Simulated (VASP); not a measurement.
# TiSb3 (Fm-3m) in VASP: a series of runs

The runs below take TiSb3 through single point, with PBE, revPBE.

Everything below comes from runs of VASP 6.6.1. Logs are shortened: lines on timing, memory, paths and dates and some standing lists are left out, and cuts for length are marked.

**1. The cell of the first run**

Symmetry: Fm-3m, No. 225, cubic system. The conventional cell has a = 7.281 Å, b = 7.281 Å, c = 7.281 Å, α = 90.00°, β = 90.00°, γ = 90.00°. Within 4.1 Å of Ti (site symmetry m-3m) lie 14 Sb at 3.15 to 3.64 Å. Within 4.1 Å of Sb (site symmetry m-3m) lie 8 Sb at 3.15 Å and 6 Ti at 3.64 Å. Sb (site symmetry -43m) has 4 Ti at 3.15 Å and 10 Sb at 3.15 to 3.64 Å within 4.1 Å.

**2. Single point, PBE**

The input, INCAR:

```
PREC = Accurate
ENCUT = 500
EDIFF = 1E-6
ISMEAR = 0
SIGMA = 0.1
LREAL = F
LASPH = T
NELM = 120
ALGO = Normal
ISIF = 2
LWAVE = F
LCHARG = T
GGA = PE
LELF = T
LVHAR = T
NBANDS = 22
GGA_COMPAT = F
```

The input, KPOINTS:

```
regular mesh
0
Gamma
  4 4 4
```

The input, POSCAR:

```
TiSb3
1.0
    0.0000000000      3.6404824248      3.6404824248
    3.6404824248      0.0000000000      3.6404824248
    3.6404824248      3.6404824248      0.0000000000
Ti Sb
1 3
Direct
    0.0000000000      0.0000000000      0.0000000000
    0.5000000000      0.5000000000      0.5000000000
    0.2500000000      0.2500000000      0.2500000000
    0.7500000000      0.7500000000      0.7500000000
```

Potentials or basis: VASP PAW PBE potentials, release 64 (Ti_sv, Sb).

Run with:

```
$ cat potpaw_PBE.64/Ti_sv/POTCAR potpaw_PBE.64/Sb/POTCAR > POTCAR
$ mpirun -np 1 vasp_std > vasp.out
```

OUTCAR:

```text
PREC = Accurate
   ENCUT = 500
   EDIFF = 1E-6
   ISMEAR = 0
   LREAL = F
   LASPH = T
   NELM = 120
   ISIF = 2
   GGA = PE

 ion  position               nearest neighbor table
   1  0.000  0.000  0.000-   4 3.15   4 3.15   4 3.15   3 3.15   4 3.15   3 3.15   3 3.15   3 3.15

   2  0.500  0.500  0.500-   3 3.15   3 3.15   3 3.15   3 3.15   4 3.15   4 3.15   4 3.15   4 3.15

   3  0.250  0.250  0.250-   1 3.15   1 3.15   1 3.15   1 3.15   2 3.15   2 3.15   2 3.15   2 3.15
                             4 3.64   4 3.64   4 3.64   4 3.64   4 3.64   4 3.64
   4  0.750  0.750  0.750-   2 3.15   2 3.15   2 3.15   1 3.15   2 3.15   1 3.15   1 3.15   1 3.15
                             3 3.64   3 3.64   3 3.64   3 3.64   3 3.64   3 3.64

  LATTYP: Found a face centered cubic cell.
 ALAT       =     7.2809648496

  Lattice vectors:

 A1 = (   0.0000000000,   3.6404824248,   3.6404824248)
 A2 = (   3.6404824248,   0.0000000000,   3.6404824248)
 A3 = (   3.6404824248,   3.6404824248,   0.0000000000)

Analysis of symmetry for initial positions (statically):
=====================================================================
 Subroutine PRICEL returns:
 Original cell was already a primitive cell.

 Routine SETGRP: Setting up the symmetry group for a
 face centered cubic supercell.

 Subroutine GETGRP returns: Found 48 space group operations
 (whereof 48 operations were pure point group operations)
 out of a pool of 48 trial point group operations.

The static configuration has the point symmetry O_h .

Analysis of symmetry for dynamics (positions and initial velocities):
=====================================================================
 Subroutine PRICEL returns:
 Original cell was already a primitive cell.

 Routine SETGRP: Setting up the symmetry group for a
 face centered cubic supercell.

 Subroutine GETGRP returns: Found 48 space group operations
 (whereof 48 operations were pure point group operations)
 out of a pool of 48 trial point group operations.

The dynamic configuration has the point symmetry O_h .

 Subroutine INISYM returns: Found 48 space group operations
 (whereof 48 operations are pure point group operations),
 and found     1 'primitive' translations

----------------------------------------------------------------------------------------

                                     Primitive cell

  volume of cell :      96.4954

  direct lattice vectors                    reciprocal lattice vectors
     0.000000000  3.640482425  3.640482425    -0.137344435  0.137344435  0.137344435
     3.640482425  0.000000000  3.640482425     0.137344435 -0.137344435  0.137344435
     3.640482425  3.640482425  0.000000000     0.137344435  0.137344435 -0.137344435

  length of vectors
     5.148419619  5.148419619  5.148419619     0.237887539  0.237887539  0.237887539

  position of ions in fractional coordinates (direct lattice)
     0.000000000  0.000000000  0.000000000
     0.500000000  0.500000000  0.500000000
     0.250000000  0.250000000  0.250000000
     0.750000000  0.750000000  0.750000000

  ion indices of the primitive-cell ions
   primitive index   ion index
                 1           1
                 2           2
                 3           3
                 4           4

----------------------------------------------------------------------------------------

 KPOINTS: regular mesh

Automatic generation of k-mesh.
 Grid dimensions read from file:
 generate k-points for:    4    4    4

 Generating k-lattice:

  Cartesian coordinates                     Fractional coordinates (reciprocal lattice)
    -0.034336109  0.034336109  0.034336109     0.250000000  0.000000000  0.000000000
     0.034336109 -0.034336109  0.034336109     0.000000000  0.250000000  0.000000000
     0.034336109  0.034336109 -0.034336109     0.000000000  0.000000000  0.250000000

  Length of vectors
     0.059471885  0.059471885  0.059471885

  Shift w.r.t. Gamma in fractional coordinates (k-lattice)
     0.000000000  0.000000000  0.000000000

 Subroutine IBZKPT returns following result:
 ===========================================

 Found      8 irreducible k-points:

 Following reciprocal coordinates:
            Coordinates               Weight
  0.000000  0.000000  0.000000      1.000000
  0.250000  0.000000  0.000000      8.000000
  0.500000  0.000000  0.000000      4.000000
  0.250000  0.250000  0.000000      6.000000
  0.500000  0.250000  0.000000     24.000000
 -0.250000  0.250000  0.000000     12.000000
  0.500000  0.500000  0.000000      3.000000
 -0.250000  0.500000  0.250000      6.000000
   k-points           NKPTS =      8   k-points in BZ     NKDIM =      8   number of bands    NBANDS=     22
   number of dos      NEDOS =    301   number of ions     NIONS =      4
   total plane-waves  NPLWV =  64000
   dimension x,y,z NGX =    40 NGY =   40 NGZ =   40
   dimension x,y,z NGXF=    80 NGYF=   80 NGZF=   80
   ions per type =               1   3
   NGX,Y,Z   is equivalent  to a cutoff of  12.92, 12.92, 12.92 a.u.
   NGXF,Y,Z  is equivalent  to a cutoff of  25.83, 25.83, 25.83 a.u.
 SYSTEM =  unknown system
   PREC   = accura    normal or accurate (medium, high low for compatibility)
   ISTART =      0    job   : 0-new  1-cont  2-samecut
   ICHARG =      2    charge: 1-file 2-atom 10-const
   ISPIN  =      1    spin polarized calculation?
   LNONCOLLINEAR =      F non collinear calculations
   LSORBIT =      F    spin-orbit coupling
   LASPH  =      T    aspherical Exc in radial PAW
   ENCUT  =  500.0 eV  36.75 Ry    6.06 a.u.   9.39  9.39  9.39*2*pi/ulx,y,z
   NELM   =    120;   NELMIN=  2; NELMDL= -5     # of ELM steps
   EDIFF  = 0.1E-05   stopping-criterion for ELM
   LREAL  =      F    real-space projection
   EDIFFG = 0.1E-04   stopping-criterion for IOM
   NSW    =      0    number of steps for IOM
   IBRION =     -1    ionic relax: 0-MD 1-quasi-New 2-CG
   NFREE  =      0    steps in history (QN), initial steepest desc. (CG)
   ISIF   =      2    stress and relaxation
   ISYM   =      2    0-nonsym 1-usesym 2-fastsym
   POTIM  = 0.5000    time-step for ionic-motion
   TEBEG  =    0.0;   TEEND  =   0.0 temperature during run
   PSTRESS=    0.0 pullay stress
   NELECT =      27.0000    total number of electrons
   NUPDOWN=      -1.0000    fix difference up-down
   EMIN   =  10.00;   EMAX   =-10.00  energy-range for DOS
   EFERMI =   0.00;   METHOD = LEGACY
   ISMEAR =     0;   SIGMA  =   0.10  broadening in eV -4-tet -1-fermi 0-gaus
   EFERMI_NEDOS =   21; number of points for ismear=-14 and -15
   IALGO  =     38    algorithm
   IMIX   =      4    mixing-type and parameters
     AMIX     =   0.40;   BMIX     =  1.00
     AMIX_MAG =   1.60;   BMIX_MAG =  1.00
  volume/ion in A,a.u.               =      24.12       162.80
  Fermi-wavevector in a.u.,A,eV,Ry     =   1.070764  2.023451 15.599567  1.146536
  Thomas-Fermi vector in A             =   2.206484
   LORBIT       =      0    0 simple, 1 ext, 2 COOP (PROOUT), +10 PAW based schemes
   GGA     = PE    functional components
   LHFCALC =     F    Hartree Fock is set to
   AEXX    =    0.0000 exact exchange contribution
   IVDW    =     0    specifies the selected vdW correction
   LEPSILON=     F    determine dielectric tensor
   LRPA    =     F    only Hartree local field effects (RPA)
 non-spin polarized calculation
 Gauss-broadening in eV      SIGMA  =   0.10
  energy-cutoff  :      500.00
  volume of cell :       96.50
 maximum number of plane-waves:      2468
 NGX is ok and might be reduce to    40
   NGX = 19   NGY = 19   NGZ = 19

 number of electron      26.9999994 magnetization

 Free energy of the ion-electron system (eV)
  ---------------------------------------------------
  ext. energy  EPLUGINS =         0.00000000
  ---------------------------------------------------
  free energy    TOTEN  =       -19.28781863 eV

  energy without entropy =      -19.23193386  energy(sigma->0) =      -19.25987625

 E-fermi :   8.7627     XC(G=0): -10.5329

 val. band max:        8.7195187034   @ k =   0.0000   0.0000   0.0000
 cond. band min:       8.7725188064   @ k =   0.2500   0.0000   0.0000
 fundamental gap:      0.0530001030
 Fermi energy:         8.7627470836

 k-point     1 :       0.0000    0.0000    0.0000
  band No.  band energies     occupation
      1     -48.6619      2.00000
      2     -24.9125      2.00000
      3     -24.9125      2.00000
      4     -24.9125      2.00000
      5      -3.9111      2.00000
      6       1.4497      2.00000
[... 14 lines left out ...]
     21      10.8287      0.00000
     22      12.7206      0.00000

 k-point     2 :       0.2500    0.0000    0.0000
  band No.  band energies     occupation
      1     -48.6619      2.00000
      2     -24.9133      2.00000
      3     -24.9126      2.00000
      4     -24.9126      2.00000
      5      -3.4186      2.00000
      6       0.3923      2.00000
[... 14 lines left out ...]
     21      11.5265      0.00000
     22      14.6615      0.00000

 k-point     3 :       0.5000    0.0000    0.0000
  band No.  band energies     occupation
      1     -48.6619      2.00000
      2     -24.9141      2.00000
      3     -24.9127      2.00000
      4     -24.9127      2.00000
      5      -2.4033      2.00000
      6      -1.2592      2.00000
[... 14 lines left out ...]
     21      12.7407      0.00000
     22      13.3837      0.00000

 k-point     4 :       0.2500    0.2500    0.0000
  band No.  band energies     occupation
      1     -48.6619      2.00000
      2     -24.9133      2.00000
      3     -24.9128      2.00000
      4     -24.9128      2.00000
      5      -3.2503      2.00000
      6       0.6044      2.00000
[... 14 lines left out ...]
     21      12.5511      0.00000
     22      13.9651      0.00000

 k-point     5 :       0.5000    0.2500    0.0000
  band No.  band energies     occupation
      1     -48.6619      2.00000
      2     -24.9139      2.00000
      3     -24.9132      2.00000
      4     -24.9129      2.00000
      5      -2.2220      2.00000
      6      -0.7387      2.00000
[... 14 lines left out ...]
     21      12.3675      0.00000
     22      13.8014      0.00000

 k-point     6 :      -0.2500    0.2500    0.0000
  band No.  band energies     occupation
      1     -48.6619      2.00000
      2     -24.9136      2.00000
      3     -24.9132      2.00000
      4     -24.9127      2.00000
      5      -2.6465      2.00000
      6      -0.2907      2.00000
[... 14 lines left out ...]
     21      12.5819      0.00000
     22      13.0121      0.00000

 k-point     7 :       0.5000    0.5000    0.0000
  band No.  band energies     occupation
      1     -48.6619      2.00000
      2     -24.9141      2.00000
      3     -24.9131      2.00000
      4     -24.9131      2.00000
      5      -1.4085      2.00000
      6      -1.4003      2.00000
[... 14 lines left out ...]
     21      11.5020      0.00000
     22      13.6604      0.00000

 k-point     8 :      -0.2500    0.5000    0.2500
  band No.  band energies     occupation
      1     -48.6619      2.00000
      2     -24.9136      2.00000
      3     -24.9136      2.00000
      4     -24.9131      2.00000
      5      -1.3549      2.00000
      6      -0.8474      2.00000
[... 14 lines left out ...]
     21      12.0671      0.00000
     22      14.6445      0.00000

------------------------ aborting loop because EDIFF is reached ----------------------------------------

  FORCE on cell =-STRESS in cart. coord.  units (eV):
  Direction    XX          YY          ZZ          XY          YZ          ZX
  --------------------------------------------------------------------------------------
  -------------------------------------------------------------------------------------
  Total       -0.0639989     -0.0639989     -0.0639989      0.0000000      0.0000000     -0.0000000
  in kB       -1.0626152     -1.0626152     -1.0626152      0.0000000      0.0000000     -0.0000000
  external PRESSURE =      -1.0626152 kB  Pullay stress =       0.0000000 kB

 VOLUME and BASIS-vectors are now :
 -----------------------------------------------------------------------------
  energy-cutoff  :      500.00
  volume of cell :       96.50
      direct lattice vectors                 reciprocal lattice vectors
     0.000000000  3.640482425  3.640482425    -0.137344435  0.137344435  0.137344435
     3.640482425  0.000000000  3.640482425     0.137344435 -0.137344435  0.137344435
     3.640482425  3.640482425  0.000000000     0.137344435  0.137344435 -0.137344435

 POSITION                                       TOTAL-FORCE (eV/Angst)
 -----------------------------------------------------------------------------------
      0.00000      0.00000      0.00000         0.000000      0.000000      0.000000
      3.64048      3.64048      3.64048         0.000000      0.000000      0.000000
      1.82024      1.82024      1.82024         0.000000     -0.000000      0.000000
      5.46072      5.46072      5.46072        -0.000000      0.000000     -0.000000
 -----------------------------------------------------------------------------------
    total drift:                               -0.000000      0.000000      0.000000

  FREE ENERGIE OF THE ION-ELECTRON SYSTEM (eV)
  ---------------------------------------------------
  free  energy   TOTEN  =       -19.2878186322 eV

  energy  without entropy=      -19.2319338620  energy(sigma->0) =      -19.25987625
```

Wall time 27 s (1 thread of Intel Xeon 8481C, shared host); peak memory 0.24 GiB.

What came out:

* Free energy: -19.2878 eV
* Pressure: -0.1 GPa
* Band gap on the k mesh: zero (an odd number of electrons rules out a gap without spin polarisation)

Caveat: the k points lie up to 0.37 Å⁻¹ apart, too coarse for converged energies and pressures of a metal; spin-orbit coupling is left out, which moves the levels of the heavy elements; an odd number of electrons without spin polarisation forces a metal; a magnetic or distorted state may lie lower.

**3. Single point, revPBE**

The input, INCAR:

```
SYSTEM = TiSb3
  PREC = Accurate
  ENCUT = 500
  EDIFF = 1E-6
  ISMEAR = 0
  SIGMA = 0.1
  LREAL = .FALSE.
  LASPH = .TRUE.
  NELM = 120
  ALGO = Normal
  ISIF = 2
  LWAVE = .FALSE.
  LCHARG = .TRUE.
  GGA = RE
  LELF = .TRUE.
  LVHAR = .TRUE.
  NBANDS = 22
  GGA_COMPAT = .FALSE.
```

The input, KPOINTS:

```
regular mesh
0
G
  12 12 12
  0 0 0
```

The input, POSCAR:

```
TiSb3
1.0
    0.0000000000      3.6386563552      3.6386563552
    3.6386563552      0.0000000000      3.6386563552
    3.6386563552      3.6386563552      0.0000000000
Ti Sb
1 3
Direct
    0.0000000000      0.0000000000      0.0000000000
    0.5000000000      0.5000000000      0.5000000000
    0.2500000000      0.2500000000      0.2500000000
    0.7500000000      0.7500000000      0.7500000000
```

Potentials or basis: VASP PAW PBE potentials, release 64 (Ti_sv, Sb).

Run with:

```
$ cat potpaw_PBE.64/Ti_sv/POTCAR potpaw_PBE.64/Sb/POTCAR > POTCAR
$ mpirun -np 1 vasp_std > vasp.out
```

It took 98 s on 1 thread of Intel Xeon 8481C, shared host; peak memory 0.32 GiB.

Results (log left out):

```
Free energy            : -17.9467 eV
Pressure               : 1.1 GPa
Band gap on the k mesh : zero (an odd number of electrons rules out a gap without spin polarisation)
```

Levels at points of the mesh, in eV from the Fermi level:
| k point | band 12 | band 13 | band 14 | band 15 | band 16 | band 17 |
| --- | --- | --- | --- | --- | --- | --- |
| (0.00, 0.00, 0.00) | -2.53 | -2.53 | -0.03 | -0.03 | 0.70 | 0.70 |
| (0.50, 0.00, 0.00) | -2.12 | -0.25 | -0.25 | 0.80 | 1.12 | 1.43 |
| (0.50, 0.50, 0.00) | -0.45 | 0.39 | 0.66 | 1.04 | 1.18 | 2.42 |

Caveat: the PAW data sets were made with another functional, which shifts forces and pressure a little; spin-orbit coupling is left out, which moves the levels of the heavy elements; an odd number of electrons without spin polarisation forces a metal; a magnetic or distorted state may lie lower.

**4. Single point, PBE**

The input, INCAR:

```
SYSTEM = TiSb3
ALGO = Normal ; EDIFF = 1E-6
ENCUT = 500 ; GGA = PE
GGA_COMPAT = .False. ; ISIF = 2
ISMEAR = 0 ; LASPH = .True.
LCHARG = .False. ; LREAL = .False.
LWAVE = .False. ; NBANDS = 22
NELM = 120 ; PREC = Accurate
SIGMA = 0.1
```

The input, KPOINTS:

```
k-points
0
Gamma
  12 12 12
  0 0 0
```

POSCAR is that of step 3.

Run with:

```
$ cat potpaw_PBE.64/Ti_sv/POTCAR potpaw_PBE.64/Sb/POTCAR > POTCAR
$ mpirun -np 1 vasp_std > vasp.out
```

It took 2.2 min on 1 thread of Intel Xeon 8481C, shared host; peak memory 0.32 GiB.

Results (log left out):

| Property | Result |
| --- | --- |
| Free energy | -19.2321 eV |
| Pressure | 0.0 GPa |
| Band gap on the k mesh | zero (an odd number of electrons rules out a gap without spin polarisation) |

Levels at points of the mesh, in eV from the Fermi level:
| k point | band 11 | band 12 | band 13 | band 14 | band 15 | band 16 | band 17 | band 18 |
| --- | --- | --- | --- | --- | --- | --- | --- | --- |
| (0.00, 0.00, 0.00) | -2.52 | -2.52 | -2.52 | -0.03 | -0.03 | 0.71 | 0.71 | 0.71 |
| (0.50, 0.00, 0.00) | -2.11 | -2.11 | -0.25 | -0.25 | 0.79 | 1.12 | 1.42 | 1.42 |
| (0.50, 0.50, 0.00) | -0.44 | -0.44 | 0.37 | 0.64 | 1.02 | 1.18 | 2.41 | 2.62 |

Caveat: spin-orbit coupling is left out, which moves the levels of the heavy elements; an odd number of electrons without spin polarisation forces a metal; a magnetic or distorted state may lie lower.

**5. Overview**

| level | cell | k mesh | gap on the mesh (eV) | pressure (GPa) |
| --- | --- | --- | --- | --- |
| PBE | a = 5.148 Å, angles 60.0°, 4 atoms | 4 × 4 × 4 | none | -0.1 |
| revPBE | a = 5.146 Å, angles 60.0°, 4 atoms | 12 × 12 × 12 | none | 1.1 |
| PBE | a = 5.146 Å, angles 60.0°, 4 atoms | 12 × 12 × 12 | none | 0.0 |

Alike in all rows: task single point; potentials or basis VASP PAW PBE potentials, release 64 (Ti_sv, Sb); no spin polarisation; cutoff (eV) 500; smearing gaussian 0.1 eV.

Caveats: some runs use coarse meshes; spin-orbit coupling is left out, which moves the levels of the heavy elements; an odd number of electrons without spin polarisation forces a metal; a magnetic or distorted state may lie lower; the PAW data sets were made with another functional, which shifts forces and pressure a little (at least some runs).

Absolute energies hang on the potentials; compare differences alone.

The gap in the log of VASP goes by the Fermi energy; the results here count the filled bands.